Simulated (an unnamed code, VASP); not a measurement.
# Two plane-wave programs on MgI2

```
Mg I
1.0
     4.18881    0.00000    0.00000
    -2.09440    3.62761    0.00000
     0.00000    0.00000   30.41472
Mg I
1 2
Direct
  0.00000 0.00000 0.29591
  0.33333 0.66667 0.35066
  0.66667 0.33333 0.24116
```

Alike in both runs: task single point; functional HSE06; k mesh 6 × 6 × 1; no spin polarisation.

```csv
,VASP,unnamed code
version,VASP 6.6.1,unnamed code
potentials or method,"VASP PAW PBE potentials, release 64 (Mg, I)","plane waves, PAW"
plane-wave cutoff (eV),520,420
occupations,"gaussian, width 0.01 eV",fixed
valence electrons in the cell,16,44
```

|  | VASP | unnamed code | unnamed code less VASP |
| --- | --- | --- | --- |
| gap on the k mesh at the Fermi level (eV) | 4.61 | 4.63 | +0.024 |
| rms of the force components (eV/Å) | 0.037 | 0.027 | -0.0094 |

Atom by atom the forces differ by 0.009 eV/Å (rms over components). VASP's potentials hold 16 valence electrons a cell and the unnamed code's 44, so a difference there can come from the potentials and not from the codes. The unnamed code's warnings: stress exchange threshold loose, stress scf threshold loose.

Neither program's run includes spin-orbit coupling.

Time and hardware:

|  | VASP | unnamed code |
| --- | --- | --- |
| wall time | not given | 42 s |
| run on | 1 core | 2 threads |
| processor | AMD EPYC 7R13 (Zen 3) | AMD EPYC 7R13 (Zen 3) |
| GPUs | none | 1 NVIDIA H100 GPU |
| launch command | `mpirun -np 1 vasp_std > vasp.out` | not recorded |

Each time is that of a single run on a host shared with other jobs, which can slow it. A run may also have computed things that aren't shown. The unnamed code was a development build.
